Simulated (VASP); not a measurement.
A run of VASP 6.6.1:

File INCAR:

```
SYSTEM = TiBH
ALGO = Fast
EDIFF = 1E-7
EDIFFG = -0.01
ENCUT = 600
GGA = PE
IBRION = 2
ISIF = 3
ISMEAR = 0
LASPH = .True.
LCHARG = .False.
LREAL = .False.
LWAVE = .False.
NELM = 60
NSW = 100
PREC = Accurate
SIGMA = 0.1
```

KPOINTS

```
k-points
0
Gamma
  15 15 6
  0 0 0
```

Contents of POSCAR:

```
TiBH
1.0
    3.0476446420      0.0000000000      0.0000000000
   -1.5238223210      2.6393376817      0.0000000000
    0.0000000000      0.0000000000      5.8289421777
Ti B H
2 2 2
Direct
    0.0000000000      0.0000000000      0.7343118562
    0.0000000000      0.0000000000      0.2656881438
    0.3333333333      0.6666666667      0.0000000000
    0.6666666667      0.3333333333      0.0000000000
    0.3333333333      0.6666666667      0.5000000000
    0.6666666667      0.3333333333      0.5000000000
```

Potentials or basis: VASP PAW PBE potentials, release 64 (Ti_sv, B, H).

Launch:

```bash
$ cat potpaw_PBE.64/Ti_sv/POTCAR potpaw_PBE.64/B/POTCAR potpaw_PBE.64/H/POTCAR > POTCAR
$ mpirun -np 1 vasp_std > vasp.out
```

Hardware: 1 thread of Oxide Virtual Turin-like Processor, on a shared host.

**Question.** How long does it take, and how much memory?

**Answer.** It took 27 min on 1 thread of Oxide Virtual Turin-like Processor (shared host), peak memory 0.24 GiB. Counts: scf iterations 130, k points 108, ion steps 6.
